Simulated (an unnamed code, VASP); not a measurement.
**BaTiO3: VASP beside the unnamed code**

File POSCAR:

```
BaTiO3
1.0
    3.9720350479      0.0000000000      0.0000000000
    0.0000000000      3.9720350479      0.0000000000
    0.0000000000      0.0000000000      4.1130046760
Ba Ti O
1 1 3
Direct
    0.5000000000      0.5000000000      0.5850405723
    0.0000000000      0.0000000000      0.1031610767
    0.0000000000      0.5000000000      0.0629129848
    0.5000000000      0.0000000000      0.0629129848
    0.0000000000      0.0000000000      0.5459693716
```

The input INCAR.step1:

```
SYSTEM = BaTiO3
  PREC = Accurate
  ENCUT = 520
  EDIFF = 1E-5
  ISMEAR = 0
  SIGMA = 0.01
  LREAL = .FALSE.
  LASPH = .TRUE.
  NELM = 100
  ALGO = Normal
  ISIF = 2
  LWAVE = .TRUE.
  LCHARG = .FALSE.
  NBANDS = 28
  GGA = PE
  KPAR = 4
```

The input INCAR.step2:

```
SYSTEM = BaTiO3
  PREC = Accurate
  ENCUT = 520
  EDIFF = 1E-6
  ISMEAR = 0
  SIGMA = 0.01
  LREAL = .FALSE.
  LASPH = .TRUE.
  NELM = 100
  ALGO = Normal
  ISIF = 2
  LWAVE = .FALSE.
  LCHARG = .FALSE.
  GGA = PE
  LHFCALC = .TRUE.
  HFSCREEN = 0.2079
  PRECFOCK = Fast
  NBANDS = 28
  ISTART = 1
  KPAR = 4
```

KPOINTS

```
regular mesh
0
G
  4 4 4
  0 0 0
```

Input for the unnamed code:

```yaml
crystal:
  lattice:
    - [3.9720350479, 0.0, 0.0]
    - [0.0, 3.9720350479, 0.0]
    - [0.0, 0.0, 4.113004676]
  atoms:
    - { symbol: Ba, position: [0.5, 0.5, 0.5850405723] }
    - { symbol: Ti, position: [0.0, 0.0, 0.1031610767] }
    - { symbol: O, position: [0.0, 0.5, 0.0629129848] }
    - { symbol: O, position: [0.5, 0.0, 0.0629129848] }
    - { symbol: O, position: [0.0, 0.0, 0.5459693716] }
kpoints:
  mp_grid: { grid: [4, 4, 4] }
  band_path:
    path:
      - [0.0, 0.0, 0.0]
      - [0.0, 0.5, 0.0]
      - [0.5, 0.5, 0.0]
      - [0.0, 0.0, 0.5]
      - [0.0, 0.5, 0.5]
      - [0.5, 0.5, 0.5]
      - [-0.5, -0.5, 0.479167]
    npoints: 1
hamiltonian:
  xc: hse06
scf:
  occupations: { method: fixed }
  n_extra_bands: 5
output:
  forces: true
  stress: true
  eigenvalues: true
```

Alike in both runs: task single point; functional HSE06; k mesh 4 × 4 × 4; no spin polarisation.

|  | VASP | unnamed code |
| --- | --- | --- |
| version | VASP 6.6.1 | unnamed code |
| potentials or method | VASP PAW PBE potentials, release 64 (Ba_sv, Ti_sv, O) | plane waves, PAW |
| plane-wave cutoff (eV) | 520 | 420 |
| occupations | gaussian, width 0.01 eV | fixed |
| valence electrons in the cell | 40 | 40 |

The unnamed code gave:

| Quantity | Value |
| --- | --- |
| gap on the k mesh at the Fermi level (eV) | 3.31 |
| pressure (GPa) | -2.1 |
| rms of the force components (eV/Å) | 0.105 |

Q: Which values does VASP return?

A: gap on the k mesh at the Fermi level (eV): 3.25; pressure (GPa): -0.5; rms of the force components (eV/Å): 0.083.

Atom by atom the forces differ by 0.025 eV/Å (rms over components). The unnamed code's warnings: stress exchange threshold loose, stress scf threshold loose.

Spin-orbit coupling is off throughout.

Run times:

- unnamed code: 93 s of wall time on 4 threads of an AMD EPYC (Zen 3), started by `dft run input.yaml --threads 4 --pin off --max-ram 6451MiB --backend cpu --events-out ev --progress --plain --runs-dir out`.

Each run was timed once on a host shared with other jobs, which can slow it. A run may also have computed things that aren't shown. The unnamed code was a development build.
